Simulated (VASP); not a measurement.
# ZrC: single point with PBE

The system is ZrC.

```xyz
2
Lattice="0.0000 2.4560 2.4560 2.4560 0.0000 2.4560 2.4560 2.4560 0.0000" Properties=species:S:1:pos:R:3 pbc="T T T"
Zr    2.4560    2.4560    2.4560
C     0.0000    0.0000    0.0000
```

```yaml
Program: VASP 6.6.1
Task: single point
Functional: PBE
Potentials_or_basis: VASP PAW PBE potentials, release 64 (Zr_sv, C)
Cutoff: 600 eV
k_mesh: 12 × 12 × 12
Occupations: fermi-dirac, width 0.05 eV
Spin: no spin polarisation
Dipole_correction: no
Further_INCAR_settings: ALGO = Normal; EDIFF = 1e-06; NBANDS = 15
```

| Item | Value |
| --- | --- |
| Pressure | -21.6 GPa |
| Band gap on the k mesh | zero (bands 8 and 9 overlap by 1.24 eV) |

Levels at points of the mesh, in eV from the Fermi level:
| k point | band 6 | band 7 | band 8 | band 9 | band 10 | band 11 |
| --- | --- | --- | --- | --- | --- | --- |
| (0.00, 0.00, 0.00) | 0.86 | 0.86 | 0.86 | 0.99 | 0.99 | 0.99 |
| (0.50, 0.00, 0.00) | -4.83 | -2.56 | -2.56 | 3.78 | 3.78 | 4.50 |
| (0.50, 0.50, 0.00) | -2.22 | -1.42 | -0.08 | -0.08 | 3.73 | 4.72 |

Run time: 31 s on 1 thread of Intel Xeon 8481C (shared host), peak memory 0.18 GiB.

Caveat: the cell stands under tension.
